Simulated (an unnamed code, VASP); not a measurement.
## In in VASP and in the unnamed code

```
In
1.0
    -1.60199    1.62820    2.47557
     1.62820   -1.60199    2.47557
     1.52605    1.52605   -2.45834
In
1
Direct
  0.00000 0.00000 0.00000
```

Alike in both runs: task single point; functional LDA; k mesh 12 × 12 × 14; occupations methfessel-paxton of order 1, width 0.01 eV; no spin polarisation.

|  | VASP | unnamed code |
| --- | --- | --- |
| version | VASP 6.6.1 | unnamed code |
| potentials or method | VASP PAW LDA potentials, release 64 (In_d), cutoff 520 eV | plane waves (420 eV) with PAW, scalar-relativistic |
| valence electrons in the cell | 13 | 13 |

|  | VASP | unnamed code | unnamed code less VASP |
| --- | --- | --- | --- |
| pressure (GPa) | 0.0 | -0.1 | -0.04 |
| traceless stress, the component that is largest in VASP (GPa) | 0.27 | 0.34 | +0.065 |

LDA's correlation is that of Perdew and Zunger in VASP and of Perdew and Wang (1992) in the unnamed code.

Cost of the runs:

|  | VASP | unnamed code |
| --- | --- | --- |
| wall time | not given | 4.5 s |
| run on | 1 core | 2 threads |
| processor | Intel Xeon 6975P-C (Granite Rapids) | Arm Neoverse V1 |
| launch command | `mpirun -np 1 vasp_std > vasp.out` | `dft run input.yaml --threads 2 --pin off --max-ram 5120MiB --backend cpu --events-out ev --progress --plain --runs-dir out` |

Each time is that of a single run on a host shared with other jobs, which can slow it. A run may also have computed things that aren't shown. The unnamed code was a development build. These times show the scale of the cost.
